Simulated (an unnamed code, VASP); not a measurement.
## One calculation of CO2, two programs

Contents of INCAR:

```
SYSTEM = CO2
ALGO = Normal
EDIFF = 1E-6
EDIFFG = -0.02
ENCUT = 600
GGA = PE
IBRION = 2
ISIF = 3
ISMEAR = 0
IVDW = 12
LASPH = .True.
LCHARG = .False.
LREAL = .False.
LWAVE = .False.
NELM = 60
NSW = 90
PREC = Accurate
SIGMA = 0.02
```

The input KPOINTS:

```
k-points
0
Gamma
  4 4 4
  0 0 0
```

The input POSCAR:

```
CO2
1.0
    5.0693110000      0.0000000000      0.0000000000
    0.0000000000      5.0693110000      0.0000000000
    0.0000000000      0.0000000000      7.2320250000
C O
4 8
Direct
    0.9887920000      0.0112080000      0.7500000000
    0.0112080000      0.9887920000      0.2500000000
    0.5112080000      0.5112080000      0.5000000000
    0.4887920000      0.4887920000      0.0000000000
    0.6749860000      0.3476070000      0.4926710000
    0.3250140000      0.6523930000      0.9926710000
    0.8476070000      0.8250140000      0.2426710000
    0.1523930000      0.1749860000      0.7426710000
    0.6523930000      0.3250140000      0.0073290000
    0.3476070000      0.6749860000      0.5073290000
    0.8250140000      0.8476070000      0.7573290000
    0.1749860000      0.1523930000      0.2573290000
```

Input for the unnamed code:

```yaml
crystal:
  lattice:
    - [5.069311, 0.0, 0.0]
    - [0.0, 5.069311, 0.0]
    - [0.0, 0.0, 7.232025]
  atoms:
    - { symbol: C, position: [0.988792, 0.011208, 0.75] }
    - { symbol: C, position: [0.011208, 0.988792, 0.25] }
    - { symbol: C, position: [0.511208, 0.511208, 0.5] }
    - { symbol: C, position: [0.488792, 0.488792, 0.0] }
    - { symbol: O, position: [0.674986, 0.347607, 0.492671] }
    - { symbol: O, position: [0.325014, 0.652393, 0.992671] }
    - { symbol: O, position: [0.847607, 0.825014, 0.242671] }
    - { symbol: O, position: [0.152393, 0.174986, 0.742671] }
    - { symbol: O, position: [0.652393, 0.325014, 0.007329] }
    - { symbol: O, position: [0.347607, 0.674986, 0.507329] }
    - { symbol: O, position: [0.825014, 0.847607, 0.757329] }
    - { symbol: O, position: [0.174986, 0.152393, 0.257329] }
basis:
  ecutwfc: 420
kpoints:
  mp_grid: { grid: [4, 4, 4] }
hamiltonian:
  xc: pbe
  dispersion: d3bj
scf:
  occupations: { method: gaussian, width: 0.02 }
output:
  forces: true
  stress: true
  eigenvalues: true
relax:
  adjacent_minimum: "off"
  f_tol: 0.02
  max_steps: 70
  cell: { stress_tol: 0.03 }
```

Alike in both runs: task relaxation of cell and atoms; functional PBE; dispersion D3(BJ); k mesh 4 × 4 × 4; occupations gaussian, width 0.02 eV; no spin polarisation.

|  | VASP | unnamed code |
| --- | --- | --- |
| version | VASP 6.6.1 | unnamed code |
| potentials or method | VASP PAW PBE potentials, release 64 (C, O) | scalar-relativistic, plane waves, PAW |
| plane-wave cutoff (eV) | 600 | 420 |
| valence electrons in the cell | 64 | 64 |

VASP gave:

| Item | Value |
| --- | --- |
| gap on the k mesh at the Fermi level, each at its own relaxed structure (eV) | 6.58 |
| relaxed volume (Å³/atom) | 15.21 |
| relaxed length of the cell vector where the two differ most in proportion (Å) | 8.071 |

**Question.** What did the unnamed code give for the same quantities?

**Answer.** gap on the k mesh at the Fermi level, each at its own relaxed structure (eV): 6.58; relaxed volume (Å³/atom): 15.83; relaxed length of the cell vector where the two differ most in proportion (Å): 9.440.

One of these differences is far larger than is usual between the two programs; its cause wasn't traced.

Noted on VASP's run: the standard files for N, O and F lose accuracy on very short bonds.

Cost of the runs:

|  | unnamed code | VASP |
| --- | --- | --- |
| wall time | 7.3 min | not given |
| run on | 2 threads | 1 core |
| processor | Arm Neoverse V1 | virtual AMD Turin |
| launch command | `dft run input.yaml --threads 2 --pin off --max-ram 5120MiB --backend cpu --events-out ev --progress --plain --runs-dir out` | `mpirun -np 1 vasp_std > vasp.out` |

Each time is that of a single run on a host shared with other jobs, which can slow it. The unnamed code's time covers its whole relaxation, of 68 steps. The unnamed code was a development build.
